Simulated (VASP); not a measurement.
# TaTe in VASP: notebook, part 2 of 2

VASP 6.6.1. The steps go on from the part before.

### 5 Relaxation of cell and atoms, BLYP

This run uses another cell than the first one, of 23.66 Å³/atom.

INCAR

```
  AGGAC = 1.0
  AGGAX = 1.0
  ALDAC = 0.0
  ALDAX = 1.0
  ALGO = Normal
  EDIFF = 1E-7
  EDIFFG = -0.01
  ENCUT = 500
  GGA = B5
  GGA_COMPAT = False
  IBRION = 2
  ISIF = 3
  ISMEAR = -1
  LASPH = True
  LCHARG = False
  LREAL = False
  LWAVE = False
  NELM = 120
  NELMIN = 4
  NSW = 60
  PREC = Accurate
  SIGMA = 0.05
```

KPOINTS

```
k-points
0
Gamma
  7 7 7
```

POSCAR

```
TaTe
1.0
    3.6169455900      0.0000000000      0.0000000000
    0.0000000000      3.6169455900      0.0000000000
    0.0000000000      0.0000000000      3.6169455900
Ta Te
1 1
Direct
    0.0000000000      0.0000000000      0.0000000000
    0.5000000000      0.5000000000      0.5000000000
```

Potentials or basis: VASP PAW PBE potentials, release 64 (Ta_pv, Te).

On the command line:

```bash
$ cat potpaw_PBE.64/Ta_pv/POTCAR potpaw_PBE.64/Te/POTCAR > POTCAR
$ mpirun -np 1 vasp_std > vasp.out
```

OUTCAR:

```text
EDIFF = 1E-7
   EDIFFG = -0.01
   ENCUT = 500
   GGA = B5
   IBRION = 2
   ISIF = 3
   ISMEAR = -1
   LASPH = True
   LREAL = False
   NELM = 120
   NELMIN = 4
   NSW = 60
   PREC = Accurate

 ion  position               nearest neighbor table
   1  0.000  0.000  0.000-   2 3.13   2 3.13   2 3.13   2 3.13   2 3.13   2 3.13   2 3.13   2 3.13

   2  0.500  0.500  0.500-   1 3.13   1 3.13   1 3.13   1 3.13   1 3.13   1 3.13   1 3.13   1 3.13

  LATTYP: Found a simple cubic cell.
 ALAT       =     3.6169455900

  Lattice vectors:

 A1 = (   3.6169455900,   0.0000000000,   0.0000000000)
 A2 = (   0.0000000000,   3.6169455900,   0.0000000000)
 A3 = (   0.0000000000,   0.0000000000,   3.6169455900)

Analysis of symmetry for initial positions (statically):
=====================================================================
 Subroutine PRICEL returns:
 Original cell was already a primitive cell.

 Routine SETGRP: Setting up the symmetry group for a
 simple cubic supercell.

 Subroutine GETGRP returns: Found 48 space group operations
 (whereof 48 operations were pure point group operations)
 out of a pool of 48 trial point group operations.

The static configuration has the point symmetry O_h .

Analysis of symmetry for dynamics (positions and initial velocities):
=====================================================================
 Subroutine PRICEL returns:
 Original cell was already a primitive cell.

 Routine SETGRP: Setting up the symmetry group for a
 simple cubic supercell.

 Subroutine GETGRP returns: Found 48 space group operations
 (whereof 48 operations were pure point group operations)
 out of a pool of 48 trial point group operations.

The dynamic configuration has the point symmetry O_h .

 Subroutine INISYM returns: Found 48 space group operations
 (whereof 48 operations are pure point group operations),
 and found     1 'primitive' translations

----------------------------------------------------------------------------------------

                                     Primitive cell

  volume of cell :      47.3180

  direct lattice vectors                    reciprocal lattice vectors
[... 118 lines left out ...]
 NGX is ok and might be reduce to    28
   NGX = 13   NGY = 13   NGZ = 13

--------------------------------------- Ionic step        1  -------------------------------------------

 number of electron      17.0000002 magnetization

 Free energy of the ion-electron system (eV)
  ---------------------------------------------------
  ext. energy  EPLUGINS =         0.00000000
  ---------------------------------------------------
  free energy    TOTEN  =       -11.80296584 eV

  energy without entropy =      -11.77964792  energy(sigma->0) =      -11.79130688

------------------------ aborting loop because EDIFF is reached ----------------------------------------

  FORCE on cell =-STRESS in cart. coord.  units (eV):
  Direction    XX          YY          ZZ          XY          YZ          ZX
  --------------------------------------------------------------------------------------
  -------------------------------------------------------------------------------------
  Total       -2.8015050     -2.8015050     -2.8015050      0.0000000      0.0000000     -0.0000000
  in kB      -94.8584571    -94.8584571    -94.8584571      0.0000000      0.0000000     -0.0000000
  external PRESSURE =     -94.8584571 kB  Pullay stress =       0.0000000 kB
[... 23 lines left out ...]
--------------------------------------- Ionic step        2  -------------------------------------------

 number of electron      16.9999999 magnetization

 E-fermi :  10.8756     XC(G=0): -11.4443

 val. band max:       10.8665351639   @ k =   0.2857   0.1429   0.1429
 cond. band min:      10.9587289355   @ k =   0.4286   0.4286   0.1429
 fundamental gap:      0.0921937716
 Fermi energy:        10.8756361204

 k-point     1 :       0.0000    0.0000    0.0000
  band No.  band energies     occupation
      1     -23.9172      2.00000
      2     -23.9172      2.00000
      3     -23.9172      2.00000
      4      -4.3715      2.00000
      5       7.8659      2.00000
      6       7.8659      2.00000
      7       9.3521      2.00000
      8       9.3521      2.00000
      9       9.3521      2.00000
     10      12.2033      0.00000
     11      12.2033      0.00000
     12      12.2054      0.00000
[... 354 lines left out ...]
--------------------------------------- Ionic step        4  -------------------------------------------

 number of electron      16.9999996 magnetization

 Free energy of the ion-electron system (eV)
  ---------------------------------------------------
  ext. energy  EPLUGINS =         0.00000000
  ---------------------------------------------------
  free energy    TOTEN  =       -11.95506851 eV

  energy without entropy =      -11.93628806  energy(sigma->0) =      -11.94567829

 E-fermi :   9.5168     XC(G=0): -10.9294

 val. band max:        9.4739989396   @ k =   0.4286   0.4286   0.1429
 cond. band min:       9.5234613803   @ k =   0.2857   0.1429   0.1429
 fundamental gap:      0.0494624407
 Fermi energy:         9.5167955594

 k-point     1 :       0.0000    0.0000    0.0000
  band No.  band energies     occupation
      1     -25.4994      2.00000
      2     -25.4994      2.00000
      3     -25.4994      2.00000
      4      -4.9427      2.00000
      5       6.9442      2.00000
      6       6.9442      2.00000
      7       7.9308      2.00000
      8       7.9308      2.00000
      9       7.9308      2.00000
     10      10.6457      0.00000
     11      10.6457      0.00000
     12      10.6457      0.00000
[... 312 lines left out ...]
  FREE ENERGIE OF THE ION-ELECTRON SYSTEM (eV)
  ---------------------------------------------------
  free  energy   TOTEN  =       -11.9550685133 eV

  energy  without entropy=      -11.9362880633  energy(sigma->0) =      -11.94567829

 reached required accuracy - stopping structural energy minimisation
```

OSZICAR:

```text
N       E                     dE             d eps       ncg     rms          rms(c)
DAV:   1     0.937104180715E+02    0.93710E+02   -0.83057E+03   480   0.121E+03
DAV:   2    -0.880496235309E+01   -0.10252E+03   -0.99913E+02   568   0.270E+02
DAV:   3    -0.123668664609E+02   -0.35619E+01   -0.34546E+01   624   0.465E+01
[... 39 lines left out ...]
DAV:   3    -0.119550715585E+02    0.58550E-04   -0.11518E-04   564   0.993E-02    0.129E-02
DAV:   4    -0.119550675812E+02    0.39773E-05   -0.16422E-05   544   0.343E-02    0.105E-02
DAV:   5    -0.119550683978E+02   -0.81657E-06   -0.87328E-07   620   0.872E-03    0.350E-03
DAV:   6    -0.119550685628E+02   -0.16506E-06   -0.16273E-07   440   0.251E-03    0.531E-04
DAV:   7    -0.119550685133E+02    0.49494E-07   -0.13117E-08   248   0.104E-03
   4 F= -.11955069E+02 E0= -.11945678E+02  d E =-.152103E+00
```

It took 1.7 min on 1 thread of Intel Xeon 8481C, shared host; peak memory 0.17 GiB.

Results:

```
Free energy                           : -11.9551 eV
Relaxed volume                        : 21.34 Å³/atom
Relaxed cell                          : a = 3.495 Å, b = 3.495 Å, c = 3.495 Å, α = 90.00°, β = 90.00°, γ = 90.00°
Space group after relaxing (to 0.1 Å) : Pm-3m (No. 221)
Energy gained by relaxing             : 76.1 meV/atom
Ionic steps                           : 4
Pressure after relaxing               : 0.0 GPa
Band gap on the k mesh                : zero (an odd number of electrons rules out a gap without spin polarisation)
```

Step by step:
```tsv
step	energy change (eV)	largest force (eV/Å)	pressure (GPa)	volume (Å³)
1	0.0000	0.0000	-9.49	47.32
2	0.0461	0.0000	16.29	38.36
3	-0.1520	0.0000	-0.25	42.77
4	-0.1521	0.0000	-0.01	42.68
```

Final structure:
```
CELL_PARAMETERS angstrom
3.49477 0.00000 0.00000
0.00000 3.49477 0.00000
0.00000 0.00000 3.49477
ATOMIC_POSITIONS crystal
Ta 0.00000 0.00000 0.00000
Te 0.50000 0.50000 0.50000
```

Caveat: the PAW data sets were made with another functional, which shifts forces and pressure a little; spin-orbit coupling is left out, which moves the levels of the heavy elements; an odd number of electrons without spin polarisation forces a metal; a magnetic or distorted state may lie lower.

### 6 Summary

```csv
task,level,cell,gap on the mesh (eV),pressure (GPa)
single point,BLYP,"a = 3.489 Å, 2 atoms, atomic positions A",none,0.5
single point,PBE,"a = 3.617 Å, 2 atoms, atomic positions B",none,-16.4
single point,PBE+D4,"a = 3.388 Å, 2 atoms, atomic positions A",none,0.0
relaxation of cell and atoms,BLYP,"relaxed from a = 3.617 Å, 2 atoms, atomic positions A",none,0.0
```

Alike in all rows: potentials or basis VASP PAW PBE potentials, release 64 (Ta_pv, Te); no spin polarisation; k mesh 7 × 7 × 7; cutoff (eV) 500; smearing fermi-dirac 0.05 eV.

Caveats: spin-orbit coupling is left out, which moves the levels of the heavy elements; an odd number of electrons without spin polarisation forces a metal; a magnetic or distorted state may lie lower; the PAW data sets were made with another functional, which shifts forces and pressure a little (at least some runs); the cell stands under tension (at least some runs).

Total energies depend on the potentials used, so only differences within one code and one set of settings carry meaning.

The gap in the log of VASP goes by the Fermi energy; the results here count the filled bands.